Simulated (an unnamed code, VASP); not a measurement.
**ZnS: VASP beside the unnamed code**

```
CELL_PARAMETERS angstrom
0.00000 2.67777 2.67777
2.67777 0.00000 2.67777
2.67777 2.67777 0.00000
ATOMIC_POSITIONS crystal
Zn 0.75000 0.75000 0.75000
S 0.00000 0.00000 0.00000
```

Alike in both runs: functional PBEsol; k mesh 16 × 16 × 16; occupations fermi-dirac, width 0.08 eV; no spin polarisation.

The unnamed code relaxed the structure, and its values are those at the end. VASP's run is a single point on that final structure, the one shown.

|  | VASP | unnamed code |
| --- | --- | --- |
| version | VASP 6.6.1 | unnamed code |
| potentials or method | VASP PAW PBE potentials, release 64 (Zn, S) | PAW with the unnamed code's default frozen-core files, scalar-relativistic |
| plane-wave cutoff (eV) | 520 | 420 |
| valence electrons in the cell | 18 | 18 |

The unnamed code gave:

```
pressure (GPa) : 0.0
```

What did VASP give for the same quantities?

Pressure (GPa): 0.2.

VASP's potentials were made for PBE, not for PBEsol. The functional is the same, so the differences come from potentials, cutoffs and numerics.

How long it took:

|  | VASP | unnamed code |
| --- | --- | --- |
| wall time | not given | 32 s |
| run on | 1 core | 1 thread |
| processor | AMD EPYC 9R45 (Zen 5) | Arm Neoverse V1 |
| launch command | `mpirun -np 1 vasp_std > vasp.out` | `dft run input.yaml --threads 1 --pin off --max-ram 3072MiB --backend cpu --events-out ev --progress --plain --runs-dir out` |

Each time is that of a single run on a shared host, so it is rough. The unnamed code's time covers its whole relaxation, of 4 steps. The unnamed code was a development build. These times show the scale of the cost.
